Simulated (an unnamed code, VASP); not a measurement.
# Au: VASP beside the unnamed code

File INCAR:

```
PREC = Accurate
ENCUT = 500
EDIFF = 1E-6
ISMEAR = -1
SIGMA = 0.05
LREAL = F
LASPH = T
NELM = 200
ALGO = Normal
ISIF = 2
LWAVE = F
LCHARG = T
MAGMOM = 0 0 0 0 0 0
LORBIT = 11
LSORBIT = T
GGA_COMPAT = F
LORBMOM = T
LMAXMIX = 4
GGA = PS
LVHAR = T
NBANDS = 34
KPAR = 4
```

KPOINTS

```
Automatic mesh
0
Gamma
  10 10 6
```

The input POSCAR:

```
Au
1.0
    2.8154890579      0.0000000000      0.0000000000
   -0.0129553469      2.8201795887      0.0000000000
   -1.1378916452     -1.1854109603      4.9240140333
Au
2
Direct
    0.6728620000      0.6659620000      0.2740550000
    0.3271380000      0.3340380000      0.7259450000
```

input.yaml

```yaml
crystal:
  lattice:
    - [2.8154890579, 0.0, 0.0]
    - [-0.0129553469, 2.8201795887, 0.0]
    - [-1.1378916452, -1.1854109603, 4.9240140333]
  atoms:
    - { symbol: Au, position: [0.672862, 0.665962, 0.274055] }
    - { symbol: Au, position: [0.327138, 0.334038, 0.725945] }
hamiltonian:
  xc: pbesol
  pseudopotentials: { kind: paw_fr }
magnetization:
  noncollinear: true
  spin_orbit: true
kpoints:
  mp_grid: { grid: [10, 10, 6] }
  band_path:
    path:
      - [[0.5, 0.0, 0.0], [0.0, 0.0, 0.0], [0.0, -0.5, 0.0]]
      - [[0.5, -0.5, 0.0], [0.0, 0.0, 0.0], [0.0, 0.5, -0.5]]
      - [[0.5, 0.5, -0.5], [0.0, 0.0, 0.0], [0.0, 0.0, -0.5]]
      - [[0.5, 0.0, -0.5], [0.0, 0.0, 0.0]]
    npoints: 14
scf:
  occupations: { method: fermi_dirac, width: 0.05 }
  n_extra_bands: 6
output:
  forces: true
  stress: true
  eigenvalues: true
  fatbands: false
  write_density: true
  write_potential: true
  elf: true
  volumetric_format: npy
```

Alike in both runs: functional PBEsol; k mesh 10 × 10 × 6; occupations fermi-dirac, width 0.05 eV; non-collinear spin, spin-orbit coupling.

|  | VASP | unnamed code |
| --- | --- | --- |
| version | VASP 6.6.1 | unnamed code |
| potentials or method | VASP PAW PBE potentials, release 64 (Au) | unnamed-code PAW |
| plane-wave cutoff (eV) | 500 | 420 |
| valence electrons in the cell | 22 | 38 |
| task | single point | band structure |

The unnamed code gave:

```
pressure (GPa)                                                : -9.3
traceless stress, the component that is largest in VASP (GPa) : 1.30
rms of the force components (eV/Å)                            : 0.086
```

What did VASP give for the same quantities?

Pressure (GPa): -9.2; traceless stress, the component that is largest in VASP (GPa): 1.29; rms of the force components (eV/Å): 0.086.

VASP's potentials were made for PBE, not for PBEsol. Atom by atom the forces differ by 0.000 eV/Å (rms over components). VASP's potentials hold 22 valence electrons a cell and the unnamed code's 38, so a difference there can come from the potentials and not from the codes.

How long it took:

- unnamed code: 137 s of wall time on 2 threads of an AMD EPYC (Zen 3), started by `dft run input.yaml --threads 2 --pin off --max-ram 5632MiB --backend cpu --events-out ev --progress --plain --runs-dir out`.

Each time is that of a single run on a shared host, so it is rough. A run may also have computed things that aren't shown. The unnamed code was a development build. These times show the scale of the cost.
